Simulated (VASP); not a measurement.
# Ni (P6/mmm) in VASP: further runs, part 2 of 2

VASP 6.6.1.

**3. Single point, r2SCAN (11.87 Å³/atom)**

This run uses another cell than the first one, of 11.87 Å³/atom.

File POSCAR:

```
Ni
1.0
    4.0909448089      0.0000000000      0.0000000000
   -2.0454724045      3.5428621300      0.0000000000
    0.0000000000      0.0000000000      2.4579655613
Ni
3
Direct
    1.0000000000      0.0000000000      0.0000000000
    0.3333333333      0.6666666667      0.5000000000
    0.6666666667      0.3333333333      0.5000000000
```

File INCAR.step1:

```
SYSTEM = Ni
ALGO     = Normal         ! electronic algorithm
EDIFF    = 1E-4           ! SCF threshold, eV
ENCUT    = 520            ! plane-wave cutoff, eV
GGA      = PE             ! functional
ISMEAR   = -1             ! smearing method
LASPH    = .True.         ! aspherical terms in the spheres
LCHARG   = .False.        ! write CHGCAR
LREAL    = .False.        ! projectors in reciprocal space
LWAVE    = .True.         ! write WAVECAR
NBANDS   = 22             ! bands
NELM     = 100            ! most SCF steps
PREC     = Accurate       ! precision mode
SIGMA    = 0.1            ! smearing width, eV
```

File INCAR.step2:

```
SYSTEM = Ni
ALGO     = Normal         ! electronic algorithm
EDIFF    = 1E-6           ! SCF threshold, eV
ENCUT    = 520            ! plane-wave cutoff, eV
ISIF     = 2              ! what is computed and relaxed
ISMEAR   = -1             ! smearing method
ISTART   = 1            
LASPH    = .True.         ! aspherical terms in the spheres
LCHARG   = .False.        ! write CHGCAR
LMIXTAU  = .True.       
LREAL    = .False.        ! projectors in reciprocal space
LWAVE    = .False.        ! write WAVECAR
METAGGA  = R2SCAN         ! meta-GGA
NBANDS   = 22             ! bands
NELM     = 100            ! most SCF steps
PREC     = Accurate       ! precision mode
SIGMA    = 0.1            ! smearing width, eV
```

File KPOINTS:

```
k-points
0
Gamma
  10 10 15
  0 0 0
```

Potentials or basis: VASP PAW PBE potentials, release 64 (Ni).

The run is started by

```sh
> cat potpaw_PBE.64/Ni/POTCAR > POTCAR
> cp INCAR.step1 INCAR
> mpirun -np 1 vasp_std > vasp.out
> cp INCAR.step2 INCAR
> mpirun -np 1 vasp_std > vasp.out
```

OUTCAR:

```text
SYSTEM = Ni
   EDIFF = 1E-6
   ENCUT = 520
   ISIF = 2
   ISMEAR = -1
   ISTART = 1
   LASPH = .True.
   LREAL = .False.
   METAGGA = R2SCAN
   NELM = 100
   PREC = Accurate

 ion  position               nearest neighbor table
   1  0.000  0.000  0.000-   2 2.66   3 2.66   2 2.66   3 2.66   3 2.66   3 2.66   2 2.66   2 2.66
                             3 2.66   3 2.66   2 2.66   2 2.66
   2  0.333  0.667  0.500-   3 2.36   3 2.36   3 2.36   1 2.66   1 2.66   1 2.66   1 2.66   1 2.66
                             1 2.66
   3  0.667  0.333  0.500-   2 2.36   2 2.36   2 2.36   1 2.66   1 2.66   1 2.66   1 2.66   1 2.66
                             1 2.66

  LATTYP: Found a hexagonal cell.
 ALAT       =     4.0909448089
 C/A-ratio  =     0.6008307802

  Lattice vectors:

 A1 = (   4.0909448089,   0.0000000000,   0.0000000000)
 A2 = (  -2.0454724045,   3.5428621300,   0.0000000000)
 A3 = (   0.0000000000,   0.0000000000,   2.4579655613)

Analysis of symmetry for initial positions (statically):
=====================================================================
 Subroutine PRICEL returns:
 Original cell was already a primitive cell.

 Routine SETGRP: Setting up the symmetry group for a
 hexagonal supercell.

 Subroutine GETGRP returns: Found 24 space group operations
 (whereof 24 operations were pure point group operations)
 out of a pool of 24 trial point group operations.

The static configuration has the point symmetry D_6h.

Analysis of symmetry for dynamics (positions and initial velocities):
=====================================================================
 Subroutine PRICEL returns:
 Original cell was already a primitive cell.

 Routine SETGRP: Setting up the symmetry group for a
 hexagonal supercell.

 Subroutine GETGRP returns: Found 24 space group operations
 (whereof 24 operations were pure point group operations)
 out of a pool of 24 trial point group operations.

The dynamic configuration has the point symmetry D_6h.

 Subroutine INISYM returns: Found 24 space group operations
[... 111 lines left out ...]
   NUPDOWN=      -1.0000    fix difference up-down
   EMIN   =  10.00;   EMAX   =-10.00  energy-range for DOS
   EFERMI =   0.00;   METHOD = LEGACY
   ISMEAR =    -1;   SIGMA  =   0.10  broadening in eV -4-tet -1-fermi 0-gaus
   EFERMI_NEDOS =   21; number of points for ismear=-14 and -15
   IALGO  =     38    algorithm
   IMIX   =      4    mixing-type and parameters
     AMIX     =   0.40;   BMIX     =  1.00
     AMIX_MAG =   1.60;   BMIX_MAG =  1.00
  volume/ion in A,a.u.               =      11.87        80.14
  Fermi-wavevector in a.u.,A,eV,Ry     =   1.545957  2.921435 32.517686  2.389982
  Thomas-Fermi vector in A             =   2.651262
   LORBIT       =      0    0 simple, 1 ext, 2 COOP (PROOUT), +10 PAW based schemes
   METAGGA = R2SCAN    functional components
   LHFCALC =     F    Hartree Fock is set to
   AEXX    =    0.0000 exact exchange contribution
   IVDW    =     0    specifies the selected vdW correction
   LEPSILON=     F    determine dielectric tensor
   LRPA    =     F    only Hartree local field effects (RPA)
 non-spin polarized calculation
  energy-cutoff  :      520.00
  volume of cell :       35.62
 maximum number of plane-waves:       981
   NGX = 15   NGY = 15   NGZ =  9

 number of electron      29.9999997 magnetization

 Free energy of the ion-electron system (eV)
  ---------------------------------------------------
  ext. energy  EPLUGINS =         0.00000000
  ---------------------------------------------------
  free energy    TOTEN  =       -35.04424815 eV

  energy without entropy =      -34.78516984  energy(sigma->0) =      -34.91470900

 E-fermi :   7.8212     XC(G=0): -13.7458

 val. band max:        7.8133147659   @ k =   0.4000   0.2000   0.4667
 cond. band min:       7.8222665041   @ k =   0.4000   0.2000   0.0000
 fundamental gap:      0.0089517382
 Fermi energy:         7.8212455778

 k-point     1 :       0.0000    0.0000    0.0000
  band No.  band energies     occupation
      1      -0.7268      2.00000
      2       4.3494      2.00000
      3       5.3335      2.00000
      4       5.3336      2.00000
      5       5.3712      2.00000
      6       5.3713      2.00000
[... 589 lines left out ...]
     21      23.3535      0.00000
     22      24.3902      0.00000

 [... further k-points ...]
[... 5 lines left out ...]
  --------------------------------------------------------------------------------------
  -------------------------------------------------------------------------------------
  Total       -4.1129213     -4.1129213     -4.0079869      0.0000000      0.0000000     -0.0000000
  in kB     -184.9725650   -184.9725650   -180.2532919      0.0000000      0.0000000     -0.0000000
  external PRESSURE =    -183.3994740 kB  Pullay stress =       0.0000000 kB

 VOLUME and BASIS-vectors are now :
 -----------------------------------------------------------------------------
  energy-cutoff  :      520.00
  volume of cell :       35.62
      direct lattice vectors                 reciprocal lattice vectors
     4.090944809  0.000000000  0.000000000     0.244442310  0.141128834  0.000000000
    -2.045472404  3.542862130  0.000000000     0.000000000  0.282257667  0.000000000
     0.000000000  0.000000000  2.457965561     0.000000000  0.000000000  0.406840525

 POSITION                                       TOTAL-FORCE (eV/Angst)
 -----------------------------------------------------------------------------------
      0.00000      0.00000      0.00000        -0.000000      0.000000      0.000000
     -0.00000      2.36191      1.22898        -0.000000      0.000000     -0.000000
      2.04547      1.18095      1.22898         0.000000      0.000000      0.000000
 -----------------------------------------------------------------------------------
    total drift:                               -0.000000      0.000000      0.000000

  FREE ENERGIE OF THE ION-ELECTRON SYSTEM (eV)
  ---------------------------------------------------
  free  energy   TOTEN  =       -35.0442481539 eV

  energy  without entropy=      -34.7851698382  energy(sigma->0) =      -34.91470900
```

OSZICAR.step1:

```text
N       E                     dE             d eps       ncg     rms          rms(c)
DAV:   1     0.170078255410E+03    0.17008E+03   -0.13702E+04  5048   0.190E+03
DAV:   2    -0.113264079769E+02   -0.18140E+03   -0.17201E+03  4934   0.317E+02
DAV:   3    -0.188505078679E+02   -0.75241E+01   -0.71610E+01  5354   0.903E+01
DAV:   4    -0.189488388357E+02   -0.98331E-01   -0.98271E-01  6234   0.932E+00
DAV:   5    -0.189515948161E+02   -0.27560E-02   -0.27559E-02  5686   0.137E+00    0.156E+01
DAV:   6    -0.174005727998E+02    0.15510E+01   -0.25235E+01  5288   0.847E+01    0.128E+01
DAV:   7    -0.184912216303E+02   -0.10906E+01   -0.19599E+01  5786   0.889E+01    0.216E+01
DAV:   8    -0.159939586598E+02    0.24973E+01   -0.74401E+00  5754   0.473E+01    0.219E+00
DAV:   9    -0.159857088488E+02    0.82498E-02   -0.32565E-01  5210   0.710E+00    0.981E-01
DAV:  10    -0.159777544911E+02    0.79544E-02   -0.20614E-02  6078   0.229E+00    0.300E-01
DAV:  11    -0.159774554924E+02    0.29900E-03   -0.23685E-03  6248   0.881E-01    0.875E-02
DAV:  12    -0.159774352053E+02    0.20287E-04   -0.23666E-04  3828   0.267E-01
   1 F= -.15977435E+02 E0= -.15839639E+02  d E =-.275592E+00
```

It took 4.7 min on 1 thread of Intel Xeon Platinum 8259CL at 2.50GHz (Skylake/Cascade Lake), shared host; peak memory 0.2 GiB.

What came out:

* Free energy: -35.0442 eV
* Pressure: -18.3 GPa
* Band gap on the k mesh: zero (bands 15 and 16 overlap by 0.62 eV)

Levels at points of the mesh, in eV from the Fermi level:
```
           k point  band 13  band 14  band 15  band 16  band 17  band 18  band 19  band 20
(0.00, 0.00, 0.00)    -0.90    -0.90     0.01     0.01     6.16     6.16     6.18     6.18
(0.50, 0.00, 0.00)    -0.27    -0.26    -0.20    -0.10     0.09     0.34     6.22    15.50
```

Caveat: the cell stands under tension; the PAW data sets were made with another functional, which shifts forces and pressure a little; the run has no spin polarisation.
